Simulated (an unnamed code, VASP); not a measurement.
**Ca in VASP and in the unnamed code**

```
CELL_PARAMETERS angstrom
0.00000 2.78350 2.78350
2.78350 0.00000 2.78350
2.78350 2.78350 0.00000
ATOMIC_POSITIONS crystal
Ca 0.00000 0.00000 0.00000
```

Alike in both runs: task single point; functional r2SCAN; k mesh 10 × 10 × 10; occupations methfessel-paxton of order 1, width 0.3 eV; no spin polarisation.

|  | VASP | unnamed code |
| --- | --- | --- |
| version | VASP 6.6.1 | unnamed code |
| potentials or method | VASP PAW PBE potentials, release 64 (Ca_sv) | plane waves (500 eV) with PAW, scalar-relativistic |
| plane-wave cutoff (eV) | 520 | 500 |
| valence electrons in the cell | 10 | 10 |

```tsv
	VASP	unnamed code	unnamed code less VASP
pressure (GPa)	0.0	0.0	-0.05
```

VASP's potentials were made for PBE, not for r2SCAN.

Run times:

- unnamed code: 1.5 s of wall time on 2 threads of an Arm Neoverse V1, started by `dft run input.yaml --threads 2 --pin off --max-ram 5120MiB --backend cpu --events-out ev --progress --plain --runs-dir out`.

Each time is that of a single run on a shared host, so it is rough. A time includes anything else that the run computed. The unnamed code was a development build.
